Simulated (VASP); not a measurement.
Input of a VASP 6.6.1 run:

Contents of INCAR:

```
SYSTEM = Li2O
PREC = Accurate
ENCUT = 750
EDIFF = 1E-6
ISMEAR = -1
SIGMA = 0.05
LREAL = Auto
LASPH = .True.
NELM = 120
ALGO = Normal
ISIF = 2
LWAVE = .False.
LCHARG = .False.
GGA = PS
NBANDS = 246
GGA_COMPAT = .False.
```

Contents of KPOINTS:

```
regular mesh
0
Gamma
  1 1 1
  0 0 0
```

Contents of POSCAR:

```
Li2O
1.0
    9.1597740000      0.0000000000      0.0000000000
    0.0000000000      9.1597740000      0.0000000000
    0.0000000000      0.0000000000      9.1597740000
Li O
64 32
Direct
    0.3750000000      0.1250000000      0.1250000000
    0.3750000000      0.1250000000      0.6250000000
    0.3750000000      0.6250000000      0.1250000000
    0.3750000000      0.6250000000      0.6250000000
    0.8750000000      0.1250000000      0.1250000000
    0.8750000000      0.1250000000      0.6250000000
    0.8750000000      0.6250000000      0.1250000000
    0.8750000000      0.6250000000      0.6250000000
    0.1250000000      0.3750000000      0.1250000000
    0.1250000000      0.3750000000      0.6250000000
    0.1250000000      0.8750000000      0.1250000000
    0.1250000000      0.8750000000      0.6250000000
    0.6250000000      0.3750000000      0.1250000000
    0.6250000000      0.3750000000      0.6250000000
    0.6250000000      0.8750000000      0.1250000000
    0.6250000000      0.8750000000      0.6250000000
    0.1250000000      0.1250000000      0.3750000000
    0.1250000000      0.1250000000      0.8750000000
    0.1250000000      0.6250000000      0.3750000000
    0.1250000000      0.6250000000      0.8750000000
    0.6250000000      0.1250000000      0.3750000000
    0.6250000000      0.1250000000      0.8750000000
    0.6250000000      0.6250000000      0.3750000000
    0.6250000000      0.6250000000      0.8750000000
    0.1250000000      0.1250000000      0.1250000000
    0.1250000000      0.1250000000      0.6250000000
    0.1250000000      0.6250000000      0.1250000000
    0.1250000000      0.6250000000      0.6250000000
    0.6250000000      0.1250000000      0.1250000000
    0.6250000000      0.1250000000      0.6250000000
    0.6250000000      0.6250000000      0.1250000000
    0.6250000000      0.6250000000      0.6250000000
    0.3750000000      0.3750000000      0.3750000000
    0.3750000000      0.3750000000      0.8750000000
    0.3750000000      0.8750000000      0.3750000000
    0.3750000000      0.8750000000      0.8750000000
    0.8750000000      0.3750000000      0.3750000000
    0.8750000000      0.3750000000      0.8750000000
    0.8750000000      0.8750000000      0.3750000000
    0.8750000000      0.8750000000      0.8750000000
    0.3750000000      0.3750000000      0.1250000000
    0.3750000000      0.3750000000      0.6250000000
    0.3750000000      0.8750000000      0.1250000000
    0.3750000000      0.8750000000      0.6250000000
    0.8750000000      0.3750000000      0.1250000000
    0.8750000000      0.3750000000      0.6250000000
    0.8750000000      0.8750000000      0.1250000000
    0.8750000000      0.8750000000      0.6250000000
    0.3750000000      0.1250000000      0.3750000000
    0.3750000000      0.1250000000      0.8750000000
    0.3750000000      0.6250000000      0.3750000000
    0.3750000000      0.6250000000      0.8750000000
    0.8750000000      0.1250000000      0.3750000000
    0.8750000000      0.1250000000      0.8750000000
    0.8750000000      0.6250000000      0.3750000000
    0.8750000000      0.6250000000      0.8750000000
    0.1250000000      0.3750000000      0.3750000000
    0.1250000000      0.3750000000      0.8750000000
    0.1250000000      0.8750000000      0.3750000000
    0.1250000000      0.8750000000      0.8750000000
    0.6250000000      0.3750000000      0.3750000000
    0.6250000000      0.3750000000      0.8750000000
    0.6250000000      0.8750000000      0.3750000000
    0.6250000000      0.8750000000      0.8750000000
    0.0000000000      0.0000000000      0.0000000000
    0.0000000000      0.0000000000      0.5000000000
    0.0000000000      0.5000000000      0.0000000000
    0.0000000000      0.5000000000      0.5000000000
    0.5000000000      0.0000000000      0.0000000000
    0.5000000000      0.0000000000      0.5000000000
    0.5000000000      0.5000000000      0.0000000000
    0.5000000000      0.5000000000      0.5000000000
    0.2500000000      0.2500000000      0.0000000000
    0.2500000000      0.2500000000      0.5000000000
    0.2500000000      0.7500000000      0.0000000000
    0.2500000000      0.7500000000      0.5000000000
    0.7500000000      0.2500000000      0.0000000000
    0.7500000000      0.2500000000      0.5000000000
    0.7500000000      0.7500000000      0.0000000000
    0.7500000000      0.7500000000      0.5000000000
    0.2500000000      0.0000000000      0.2500000000
    0.2500000000      0.0000000000      0.7500000000
    0.2500000000      0.5000000000      0.2500000000
    0.2500000000      0.5000000000      0.7500000000
    0.7500000000      0.0000000000      0.2500000000
    0.7500000000      0.0000000000      0.7500000000
    0.7500000000      0.5000000000      0.2500000000
    0.7500000000      0.5000000000      0.7500000000
    0.0000000000      0.2500000000      0.2500000000
    0.0000000000      0.2500000000      0.7500000000
    0.0000000000      0.7500000000      0.2500000000
    0.0000000000      0.7500000000      0.7500000000
    0.5000000000      0.2500000000      0.2500000000
    0.5000000000      0.2500000000      0.7500000000
    0.5000000000      0.7500000000      0.2500000000
    0.5000000000      0.7500000000      0.7500000000
```

Potentials or basis: VASP PAW PBE potentials, release 64 (Li_sv, O).

Command:

```console
$ cat potpaw_PBE.64/Li_sv/POTCAR potpaw_PBE.64/O/POTCAR > POTCAR
$ mpirun -np 1 vasp_gam > vasp.out
```

Question: Predict the pressure.

Answer: 0.3 GPa.

Question: Predict the band gap on the k mesh.

Answer: 4.87 eV.

Caveat: the k points lie up to 0.69 Å⁻¹ apart; the PAW data sets were made with another functional, which shifts forces and pressure a little; an odd mesh through Γ misses points on the zone boundary, where band edges can lie.

Timing: the PBEsol single point behind this (96 atoms in its input) took 14 min of wall time on one MPI rank of virtual AMD Turin. The host was shared with other jobs, which can slow a run.
